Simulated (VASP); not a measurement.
# Ge: single point with PBEsol

Crystal: Ge.

```
Ge
1.0
     0.00000    2.88611    2.80315
     2.88611    0.00000    2.80315
     2.88611    2.88611    0.00000
Ge
2
Direct
  0.00000 0.00000 0.00000
  0.25000 0.25000 0.25000
```

This cell differs from its parent crystal: strained cell.

```json
{
  "Program": "VASP 6.6.1",
  "Task": "single point",
  "Functional": "PBEsol",
  "Potentials or basis": "VASP PAW PBE potentials, release 64 (Ge_d)",
  "Cutoff": "500 eV",
  "k mesh": "10 × 10 × 10",
  "Occupations": "gaussian, width 0.1 eV",
  "Spin": "no spin polarisation"
}
```

| Quantity | Value |
| --- | --- |
| Pressure | -1.8 GPa |
| Band gap on the k mesh | 0.09 eV (least direct gap 0.21 eV) |

Stress tensor (GPa, compression positive):
```
-2.48  0.00  0.00
 0.00 -2.48  0.00
 0.00  0.00 -0.56
```

Levels at points of the mesh, in eV from the valence-band top:
```tsv
k point	band 12	band 13	band 14	band 15	band 16	band 17
(0.00, 0.00, 0.00)	-0.22	0.00	0.00	0.21	2.50	2.64
(0.50, 0.00, 0.00)	-7.42	-1.41	-1.17	0.09	3.68	3.87
(0.50, 0.50, 0.00)	-8.63	-3.04	-3.04	0.63	0.63	9.32
(0.50, 0.00, 0.50)	-8.76	-2.84	-2.84	0.85	0.85	9.25
```

Run time: 87 s on 1 thread of Intel(R) Xeon(R) Processor (Emerald Rapids), on a shared host, peak memory 0.21 GiB.

Caveat: the cell differs from its parent crystal (strained cell); the PAW data sets were made with another functional, which shifts forces and pressure a little. A k mesh can miss the band edges.
